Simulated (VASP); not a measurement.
# Be3Te (Pm-3m) in VASP: single point with PBE

Aim: the single point of Be3Te with PBE.

All numbers are computed with VASP 6.6.1; they aren't measurements. Logs are shortened: lines on timing, memory, paths and dates and some standing lists are left out, and cuts for length are marked.

## 1. The cell of the first run

Symmetry: Pm-3m, No. 221, cubic system. Conventional cell: a = 3.844 Å, b = 3.844 Å, c = 3.844 Å, α = 90.00°, β = 90.00°, γ = 90.00°. Within 3.6 Å of Be (site symmetry 4/mmm) lie 8 Be at 2.72 Å and 4 Te at 2.72 Å. Within 3.6 Å of Te (site symmetry m-3m) lie 12 Be at 2.72 Å.

The cell was generated, and may not be a known phase.

## 2. Single point, PBE

Contents of INCAR:

```
PREC = Accurate
ENCUT = 600
EDIFF = 1E-6
ISMEAR = 0
SIGMA = 0.2
LREAL = False
LASPH = True
NELM = 120
ALGO = Normal
ISIF = 2
LWAVE = False
LCHARG = False
GGA = PE
NBANDS = 14
GGA_COMPAT = False
```

Contents of KPOINTS:

```
regular mesh
0
Gamma
  5 5 5
```

Contents of POSCAR:

```
Be3Te
1.0
    3.8444510765      0.0000000000      0.0000000000
    0.0000000000      3.8444510765      0.0000000000
    0.0000000000      0.0000000000      3.8444510765
Be Te
3 1
Direct
    0.0000000000      0.5000000000      0.5000000000
    0.5000000000      0.0000000000      0.5000000000
    0.5000000000      0.5000000000      0.0000000000
    0.0000000000      0.0000000000      0.0000000000
```

Potentials or basis: VASP PAW PBE potentials, release 64 (Be, Te).

Command:

```
$ cat potpaw_PBE.64/Be/POTCAR potpaw_PBE.64/Te/POTCAR > POTCAR
$ mpirun -np 1 vasp_std > vasp.out
```

OUTCAR:

```text
PREC = Accurate
   ENCUT = 600
   EDIFF = 1E-6
   ISMEAR = 0
   LREAL = False
   LASPH = True
   NELM = 120
   ISIF = 2
   GGA = PE

 ion  position               nearest neighbor table
   1  0.000  0.500  0.500-   4 2.72   4 2.72   4 2.72   4 2.72
   2  0.500  0.000  0.500-   4 2.72   4 2.72   4 2.72   4 2.72
   3  0.500  0.500  0.000-   4 2.72   4 2.72   4 2.72   4 2.72
   4  0.000  0.000  0.000-   1 2.72   2 2.72   3 2.72   1 2.72   2 2.72   1 2.72   3 2.72   1 2.72
                             2 2.72   3 2.72   2 2.72   3 2.72

  LATTYP: Found a simple cubic cell.
 ALAT       =     3.8444510765

  Lattice vectors:

 A1 = (   3.8444510765,   0.0000000000,   0.0000000000)
 A2 = (   0.0000000000,   3.8444510765,   0.0000000000)
 A3 = (   0.0000000000,   0.0000000000,   3.8444510765)

Analysis of symmetry for initial positions (statically):
=====================================================================
 Subroutine PRICEL returns:
 Original cell was already a primitive cell.

 Routine SETGRP: Setting up the symmetry group for a
 simple cubic supercell.

 Subroutine GETGRP returns: Found 48 space group operations
 (whereof 48 operations were pure point group operations)
 out of a pool of 48 trial point group operations.

The static configuration has the point symmetry O_h .

Analysis of symmetry for dynamics (positions and initial velocities):
=====================================================================
 Subroutine PRICEL returns:
 Original cell was already a primitive cell.

 Routine SETGRP: Setting up the symmetry group for a
 simple cubic supercell.

 Subroutine GETGRP returns: Found 48 space group operations
 (whereof 48 operations were pure point group operations)
 out of a pool of 48 trial point group operations.

The dynamic configuration has the point symmetry O_h .

 Subroutine INISYM returns: Found 48 space group operations
 (whereof 48 operations are pure point group operations),
 and found     1 'primitive' translations

----------------------------------------------------------------------------------------

                                     Primitive cell

  volume of cell :      56.8202

  direct lattice vectors                    reciprocal lattice vectors
     3.844451076  0.000000000  0.000000000     0.260115158  0.000000000  0.000000000
     0.000000000  3.844451076  0.000000000     0.000000000  0.260115158  0.000000000
     0.000000000  0.000000000  3.844451076     0.000000000  0.000000000  0.260115158

  length of vectors
     3.844451076  3.844451076  3.844451076     0.260115158  0.260115158  0.260115158

  position of ions in fractional coordinates (direct lattice)
     0.000000000  0.500000000  0.500000000
     0.500000000  0.000000000  0.500000000
     0.500000000  0.500000000  0.000000000
     0.000000000  0.000000000  0.000000000

  ion indices of the primitive-cell ions
   primitive index   ion index
                 1           1
                 2           2
                 3           3
                 4           4

----------------------------------------------------------------------------------------

 KPOINTS: regular mesh

Automatic generation of k-mesh.
 Grid dimensions read from file:
 generate k-points for:    5    5    5

 Generating k-lattice:

  Cartesian coordinates                     Fractional coordinates (reciprocal lattice)
     0.052023032  0.000000000  0.000000000     0.200000000  0.000000000  0.000000000
     0.000000000  0.052023032  0.000000000     0.000000000  0.200000000  0.000000000
     0.000000000  0.000000000  0.052023032     0.000000000  0.000000000  0.200000000

  Length of vectors
     0.052023032  0.052023032  0.052023032

  Shift w.r.t. Gamma in fractional coordinates (k-lattice)
     0.000000000  0.000000000  0.000000000

 Subroutine IBZKPT returns following result:
 ===========================================

 Found     10 irreducible k-points:

 Following reciprocal coordinates:
            Coordinates               Weight
  0.000000  0.000000  0.000000      1.000000
  0.200000  0.000000  0.000000      6.000000
  0.400000  0.000000  0.000000      6.000000
  0.200000  0.200000  0.000000     12.000000
  0.400000  0.200000  0.000000     24.000000
  0.400000  0.400000  0.000000     12.000000
  0.200000  0.200000  0.200000      8.000000
  0.400000  0.200000  0.200000     24.000000
  0.400000  0.400000  0.200000     24.000000
  0.400000  0.400000  0.400000      8.000000
   k-points           NKPTS =     10   k-points in BZ     NKDIM =     10   number of bands    NBANDS=     14
   number of dos      NEDOS =    301   number of ions     NIONS =      4
   total plane-waves  NPLWV =  32768
   dimension x,y,z NGX =    32 NGY =   32 NGZ =   32
   dimension x,y,z NGXF=    64 NGYF=   64 NGZF=   64
   ions per type =               3   1
   NGX,Y,Z   is equivalent  to a cutoff of  13.84, 13.84, 13.84 a.u.
   NGXF,Y,Z  is equivalent  to a cutoff of  27.68, 27.68, 27.68 a.u.
 SYSTEM =  unknown system
   PREC   = accura    normal or accurate (medium, high low for compatibility)
   ISTART =      0    job   : 0-new  1-cont  2-samecut
   ICHARG =      2    charge: 1-file 2-atom 10-const
   ISPIN  =      1    spin polarized calculation?
   LNONCOLLINEAR =      F non collinear calculations
   LSORBIT =      F    spin-orbit coupling
   LASPH  =      T    aspherical Exc in radial PAW
   ENCUT  =  600.0 eV  44.10 Ry    6.64 a.u.   7.68  7.68  7.68*2*pi/ulx,y,z
   NELM   =    120;   NELMIN=  2; NELMDL= -5     # of ELM steps
   EDIFF  = 0.1E-05   stopping-criterion for ELM
   LREAL  =      F    real-space projection
   EDIFFG = 0.1E-04   stopping-criterion for IOM
   NSW    =      0    number of steps for IOM
   IBRION =     -1    ionic relax: 0-MD 1-quasi-New 2-CG
   NFREE  =      0    steps in history (QN), initial steepest desc. (CG)
   ISIF   =      2    stress and relaxation
   ISYM   =      2    0-nonsym 1-usesym 2-fastsym
   POTIM  = 0.5000    time-step for ionic-motion
   TEBEG  =    0.0;   TEEND  =   0.0 temperature during run
   PSTRESS=    0.0 pullay stress
   NELECT =      12.0000    total number of electrons
   NUPDOWN=      -1.0000    fix difference up-down
   EMIN   =  10.00;   EMAX   =-10.00  energy-range for DOS
   EFERMI =   0.00;   METHOD = LEGACY
   ISMEAR =     0;   SIGMA  =   0.20  broadening in eV -4-tet -1-fermi 0-gaus
   EFERMI_NEDOS =   21; number of points for ismear=-14 and -15
   IALGO  =     38    algorithm
   IMIX   =      4    mixing-type and parameters
     AMIX     =   0.40;   BMIX     =  1.00
     AMIX_MAG =   1.60;   BMIX_MAG =  1.00
  volume/ion in A,a.u.               =      14.21        95.86
  Fermi-wavevector in a.u.,A,eV,Ry     =   0.974917  1.842326 12.931832  0.950463
  Thomas-Fermi vector in A             =   2.105415
   LORBIT       =      0    0 simple, 1 ext, 2 COOP (PROOUT), +10 PAW based schemes
   GGA     = PE    functional components
   LHFCALC =     F    Hartree Fock is set to
   AEXX    =    0.0000 exact exchange contribution
   IVDW    =     0    specifies the selected vdW correction
   LEPSILON=     F    determine dielectric tensor
   LRPA    =     F    only Hartree local field effects (RPA)
 non-spin polarized calculation
 Gauss-broadening in eV      SIGMA  =   0.20
  energy-cutoff  :      600.00
  volume of cell :       56.82
 maximum number of plane-waves:      1908
 NGX is ok and might be reduce to    32
   NGX = 15   NGY = 15   NGZ = 15

 number of electron      12.0000001 magnetization

 Free energy of the ion-electron system (eV)
  ---------------------------------------------------
  ext. energy  EPLUGINS =         0.00000000
  ---------------------------------------------------
  free energy    TOTEN  =       -11.07562285 eV

  energy without entropy =      -11.03184642  energy(sigma->0) =      -11.05373463

 E-fermi :   7.6975     XC(G=0): -10.1318

 val. band max:        7.6809761695   @ k =   0.2000   0.2000   0.0000
 cond. band min:       7.7290286505   @ k =   0.0000   0.0000   0.0000
 fundamental gap:      0.0480524810
 Fermi energy:         7.6975012569

 k-point     1 :       0.0000    0.0000    0.0000
  band No.  band energies     occupation
      1      -6.6861      2.00000
      2       3.0814      2.00000
      3       3.0814      2.00000
      4       3.0814      2.00000
      5       4.5914      2.00000
      6       7.7290      0.82359
      7       7.7290      0.82359
      8      11.7748      0.00000
      9      11.7748      0.00000
     10      11.7748      0.00000
     11      12.2242      0.00000
     12      12.2242      0.00000
     13      12.2242      0.00000
     14      16.1132      0.00000

 k-point     2 :       0.2000    0.0000    0.0000
  band No.  band energies     occupation
      1      -6.4458      2.00000
      2       1.0748      2.00000
      3       3.4361      2.00000
      4       3.4361      2.00000
      5       5.6449      2.00000
      6       7.8512      0.27714
      7       9.7798      0.00000
      8      10.0313      0.00000
      9      10.0313      0.00000
     10      10.5075      0.00000
     11      11.6904      0.00000
     12      12.3994      0.00000
     13      12.3994      0.00000
     14      16.4403      0.00000
[... 105 lines left out ...]
      1      -4.9524      2.00000
      2       0.4626      2.00000
      3       0.6018      2.00000
      4       3.1103      2.00000
      5       3.6013      2.00000
      6       7.0023      2.00000
      7       7.4597      1.90738
      8       9.2293      0.00000
      9      11.1565      0.00000
     10      13.5057      0.00000
     11      13.5850      0.00000
     12      14.6096      0.00000
     13      14.7913      0.00000
     14      15.3349      0.00000

 k-point    10 :       0.4000    0.4000    0.4000
  band No.  band energies     occupation
      1      -4.4143      2.00000
      2       1.0744      2.00000
      3       1.0801      2.00000
      4       1.0801      2.00000
      5       3.8243      2.00000
      6       5.7371      2.00000
      7       5.7371      2.00000
      8       7.0569      1.99999
      9      14.8166      0.00000
     10      15.3575      0.00000
     11      15.3575      0.00000
     12      15.7865      0.00000
     13      16.1402      0.00000
     14      16.1402      0.00000

------------------------ aborting loop because EDIFF is reached ----------------------------------------

  FORCE on cell =-STRESS in cart. coord.  units (eV):
  Direction    XX          YY          ZZ          XY          YZ          ZX
  --------------------------------------------------------------------------------------
  -------------------------------------------------------------------------------------
  Total       -0.2445014     -0.2445014     -0.2445014     -0.0000000     -0.0000000      0.0000000
  in kB       -6.8942806     -6.8942806     -6.8942806     -0.0000000     -0.0000000      0.0000000
  external PRESSURE =      -6.8942806 kB  Pullay stress =       0.0000000 kB

 VOLUME and BASIS-vectors are now :
 -----------------------------------------------------------------------------
  energy-cutoff  :      600.00
  volume of cell :       56.82
      direct lattice vectors                 reciprocal lattice vectors
     3.844451076  0.000000000  0.000000000     0.260115158  0.000000000  0.000000000
     0.000000000  3.844451076  0.000000000     0.000000000  0.260115158  0.000000000
     0.000000000  0.000000000  3.844451076     0.000000000  0.000000000  0.260115158

 POSITION                                       TOTAL-FORCE (eV/Angst)
 -----------------------------------------------------------------------------------
      0.00000      1.92223      1.92223         0.000000      0.000000      0.000000
      1.92223      0.00000      1.92223         0.000000      0.000000      0.000000
      1.92223      1.92223      0.00000         0.000000      0.000000      0.000000
      0.00000      0.00000      0.00000         0.000000      0.000000      0.000000
 -----------------------------------------------------------------------------------
    total drift:                               -0.000000      0.000000      0.000000

  FREE ENERGIE OF THE ION-ELECTRON SYSTEM (eV)
  ---------------------------------------------------
  free  energy   TOTEN  =       -11.0756228512 eV

  energy  without entropy=      -11.0318464165  energy(sigma->0) =      -11.05373463
```

Run time: 11 s. Hardware: 1 thread of Intel Xeon Platinum 8488C (Sapphire Rapids), shared host; peak memory 0.17 GiB.

Results:

* Free energy: -11.0756 eV
* Pressure: -0.7 GPa
* Band gap on the k mesh: zero (bands 6 and 7 overlap by 2.79 eV)

Caveat: spin-orbit coupling is left out, which moves the levels of the heavy elements.

The gap in the log of VASP goes by the Fermi energy; the results here count the filled bands.